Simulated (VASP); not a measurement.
Wanted: the native input for a VASP 6.6.1 run.

```
Task                   : single point
Functional             : r2SCAN
Potentials or basis    : VASP PAW PBE potentials, release 64 (Al, N, Ga_d)
Cutoff                 : 660 eV
k mesh                 : 4 × 4 × 2
Occupations            : gaussian, width 0.01 eV
Spin                   : no spin polarisation
Dipole correction      : no
Further INCAR settings : ALGO = Normal; EDIFF = 1e-06; NBANDS = 21
```

AlGaN2:

```xyz
4
Lattice="2.9226 0.0000 0.0000 0.0000 2.9226 0.0000 0.0000 0.0000 4.1372" Properties=species:S:1:pos:R:3 pbc="T T T"
Al    0.0000    0.0000    0.0000
N     0.0000    0.0000    2.0686
N     1.4613    1.4613    0.0000
Ga    1.4613    1.4613    2.0686
```

One way to write it, as run:

POSCAR

```
AlGaN2
1.0
    2.9225650159      0.0000000000      0.0000000000
    0.0000000000      2.9225650159      0.0000000000
    0.0000000000      0.0000000000      4.1372293906
Al N Ga
1 2 1
Direct
    0.0000000000      0.0000000000      0.0000000000
    0.0000000000      0.0000000000      0.5000000000
    0.5000000000      0.5000000000      0.0000000000
    0.5000000000      0.5000000000      0.5000000000
```

INCAR.step1

```
ALGO = Normal ; EDIFF = 1E-5
ENCUT = 660 ; GGA = PE
GGA_COMPAT = F ; ISMEAR = 0
LASPH = T ; LCHARG = F
LREAL = F ; LWAVE = T
NBANDS = 21 ; NELM = 120
PREC = Accurate ; SIGMA = 0.01
```

INCAR.step2

```
ALGO = Normal ; EDIFF = 1E-6
ENCUT = 660 ; GGA_COMPAT = F
ISIF = 2 ; ISMEAR = 0
ISTART = 1 ; LASPH = T
LCHARG = F ; LMIXTAU = T
LREAL = F ; LWAVE = F
METAGGA = R2SCAN ; NBANDS = 21
NELM = 120 ; PREC = Accurate
SIGMA = 0.01
```

KPOINTS

```
k-points
0
Gamma
  4 4 2
```

Potentials or basis: VASP PAW PBE potentials, release 64 (Al, N, Ga_d).

Run with:

```console
$ cat potpaw_PBE.64/Al/POTCAR potpaw_PBE.64/N/POTCAR potpaw_PBE.64/Ga_d/POTCAR > POTCAR
$ cp INCAR.step1 INCAR
$ mpirun -np 1 vasp_std > vasp.out
$ cp INCAR.step2 INCAR
$ mpirun -np 1 vasp_std > vasp.out
```

Results of the run:

* Pressure: 0.4 GPa
* Band gap on the k mesh: 1.70 eV (least direct gap 2.91 eV)

Caveat: the k points lie up to 0.76 Å⁻¹ apart; the PAW data sets were made with another functional, which shifts forces and pressure a little.

Run time: 83 s on 1 thread of Intel Xeon 8259CL, on a shared host, peak memory 0.17 GiB.
